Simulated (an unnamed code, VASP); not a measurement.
## Mo: VASP beside the unnamed code

```xyz
9
Lattice="2.7450 0.0000 0.0000 -1.3725 2.3773 0.0000 0.0000 0.0000 21.4876" Properties=species:S:1:pos:R:3 pbc="T T T"
Mo    0.0000    0.0000    0.0000
Mo    0.0000    1.5848    2.3797
Mo    0.0000    0.0000    4.7828
Mo    0.0000    1.5848    7.1625
Mo    1.3725    0.7924    9.5423
Mo    0.0000    1.5848   11.9454
Mo    1.3725    0.7924   14.3251
Mo    0.0000    0.0000   16.7048
Mo    1.3725    0.7924   19.1079
```

Alike in both runs: functional PBEsol; k mesh 18 × 18 × 3; occupations gaussian, width 0.1 eV; no spin polarisation.

The unnamed code relaxed the structure, and its values are those at the end. VASP's run is a single point on that final structure, the one shown.

|  | VASP | unnamed code |
| --- | --- | --- |
| version | VASP 6.6.1 | unnamed code |
| potentials or method | VASP PAW PBE potentials, release 64 (Mo_sv) | scalar-relativistic, plane waves, PAW |
| plane-wave cutoff (eV) | 520 | 420 |
| valence electrons in the cell | 126 | 126 |

VASP gave:

```
gap on the k mesh at the Fermi level (eV) : none
pressure (GPa)                            : 0.5
```

**Question.** What did the unnamed code give for the same quantities?

**Answer.** gap on the k mesh at the Fermi level (eV): none; pressure (GPa): 0.0.

VASP's potentials were made for PBE, not for PBEsol. A gap of «none» marks a metal or a gap that the smearing closes.

Time and hardware:

- unnamed code: 107 s of wall time on 1 thread of an AMD EPYC 9R45 (Zen 5), started by `dft run input.yaml --threads 1 --pin off --max-ram 2560MiB --backend cpu --events-out ev --progress --plain --runs-dir out`.

Each run was timed once on a host shared with other jobs, which can slow it. The unnamed code's time covers its whole relaxation, of 6 steps. The unnamed code was a development build.
